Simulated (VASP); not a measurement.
Here is a VASP 6.6.1 calculation.

The input INCAR:

```
SYSTEM = TiN
PREC = Accurate ; ENCUT = 600
EDIFF = 1E-6 ; ISMEAR = 0
SIGMA = 0.1 ; LREAL = .FALSE.
LASPH = .TRUE. ; NELM = 200
ALGO = Normal ; ISIF = 2
LWAVE = .FALSE. ; LCHARG = .TRUE.
ISPIN = 2 ; MAGMOM = 1 0
LORBIT = 11 ; LMAXMIX = 4
GGA = PE ; LELF = .TRUE.
LVHAR = .TRUE. ; NBANDS = 20
GGA_COMPAT = .FALSE.
```

Contents of KPOINTS:

```
regular mesh
0
G
  8 8 8
  0 0 0
```

Contents of POSCAR:

```
TiN
1.0
    0.0000000000      2.1190000000      2.1190000000
    2.1190000000      0.0000000000      2.1190000000
    2.1190000000      2.1190000000      0.0000000000
Ti N
1 1
Direct
    0.0000000000      0.0000000000      0.0000000000
    0.5000000000      0.5000000000      0.5000000000
```

Potentials or basis: VASP PAW PBE potentials, release 64 (Ti_sv, N).

Command:

```console
$ cat potpaw_PBE.64/Ti_sv/POTCAR potpaw_PBE.64/N/POTCAR > POTCAR
$ mpirun -np 1 vasp_std > vasp.out
```

(1) What does it give for the net moment?

(2) Estimate the pressure.

## Answers

(1) 0.00 μB per cell.

(2) 2.3 GPa.

The PBE single point behind this (2 atoms in its input) took 22 s of wall time on one MPI rank of Intel Xeon (Emerald Rapids). The host was shared, so the time is rough.
